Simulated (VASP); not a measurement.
Wanted: the native input for a VASP 6.6.1 run.

```
Task                   : single point
Functional             : LDA
Potentials or basis    : VASP PAW LDA potentials, release 64 (N, Si, Mo_sv)
Cutoff                 : 520 eV
k mesh                 : 18 × 18 × 1
Occupations            : gaussian, width 0.03 eV
Spin                   : no spin polarisation
Dipole correction      : yes
Further INCAR settings : ALGO = Normal; EDIFF = 1e-06; NBANDS = 30; NELMDL = -8
```

The structure of Si2MoN4 lies in POSCAR:

```
Si2MoN4
1.0
    2.8737706521      0.0000000000      0.0000000000
   -1.4368853261      2.4887583894      0.0000000000
    0.0000000000      0.0000000000     37.8000000028
N Si Mo
4 2 1
Direct
    0.3333333333      0.6666666667      0.1864100471
    0.6666666667      0.3333333333      0.2452611127
    0.6666666667      0.3333333333      0.3102944428
    0.3333333333      0.6666666667      0.3691455084
    0.6666666667      0.3333333333      0.1995089349
    0.6666666667      0.3333333333      0.3560466207
    0.0000000000      0.0000000000      0.2777777778
```

These files were run (other wordings do the same):

INCAR

```
SYSTEM = Si2MoN4
PREC     = Accurate       ! precision mode
ENCUT    = 520            ! plane-wave cutoff, eV
EDIFF    = 1E-6           ! SCF threshold, eV
ISMEAR   = 0              ! smearing method
SIGMA    = 0.03           ! smearing width, eV
LREAL    = .False.        ! projectors in reciprocal space
LASPH    = .True.         ! aspherical terms in the spheres
NELM     = 120            ! most SCF steps
ALGO     = Normal         ! electronic algorithm
ISIF     = 2              ! what is computed and relaxed
LWAVE    = .False.        ! write WAVECAR
LCHARG   = .False.        ! write CHGCAR
LDIPOL   = .True.       
IDIPOL   = 3            
DIPOL    = 0.5 0.5 0.278
NBANDS   = 30             ! bands
GGA_COMPAT= .False.      
NELMDL   = -8
```

KPOINTS

```
regular mesh
0
Gamma
  18 18 1
  0 0 0
```

Potentials or basis: VASP PAW LDA potentials, release 64 (N, Si, Mo_sv).

The run is started by

```console
$ cat potpaw_LDA.64/N/POTCAR potpaw_LDA.64/Si/POTCAR potpaw_LDA.64/Mo_sv/POTCAR > POTCAR
$ mpirun -np 1 vasp_std > vasp.out
```

Results of the run:

| Item | Value |
| --- | --- |
| Largest force | 0.048 eV/Å |
| Band gap on the k mesh | 1.76 eV (least direct gap 2.15 eV) |

Wall time 11 min on 1 thread of Oxide Virtual Turin-like Processor, with other jobs on the host, peak memory 0.47 GiB.
